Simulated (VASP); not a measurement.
Input of a VASP 6.6.1 run:

Contents of INCAR:

```
SYSTEM = AlAs
PREC = Accurate
ENCUT = 500
EDIFF = 1E-6
ISMEAR = -1
SIGMA = 0.05
LREAL = .False.
LASPH = .True.
NELM = 120
ALGO = Normal
ISIF = 2
LWAVE = .False.
LCHARG = .False.
GGA = RP
IVDW = 13
NBANDS = 11
GGA_COMPAT = .False.
```

The input KPOINTS:

```
Automatic mesh
0
Gamma
  8 8 8
  0 0 0
```

POSCAR

```
AlAs
1.0
    0.0000000000      2.8859121326      2.8859121326
    2.8859121326      0.0000000000      2.8859121326
    2.8859121326      2.8859121326      0.0000000000
As Al
1 1
Direct
    0.7500000000      0.7500000000      0.7500000000
    0.0000000000      0.0000000000      0.0000000000
```

Potentials or basis: VASP PAW PBE potentials, release 64 (As, Al).

Run with:

```bash
$ cat potpaw_PBE.64/As/POTCAR potpaw_PBE.64/Al/POTCAR > POTCAR
$ mpirun -np 1 vasp_std > vasp.out
```

(1) Estimate the dispersion energy per atom.

(2) Predict the band gap on the k mesh.

(3) Estimate the pressure.

Results:

(1) -0.587 eV.

(2) 1.62 eV, indirect (least direct gap 1.74 eV).

(3) -4.6 GPa.

Caveat: the PAW data sets were made with another functional, which shifts forces and pressure a little.

Time and hardware: the RPBE+D4 single point behind this (2 atoms in its input) needed 36 s of wall time on one MPI rank of AMD EPYC 7R13. The host was shared, so the time is rough.
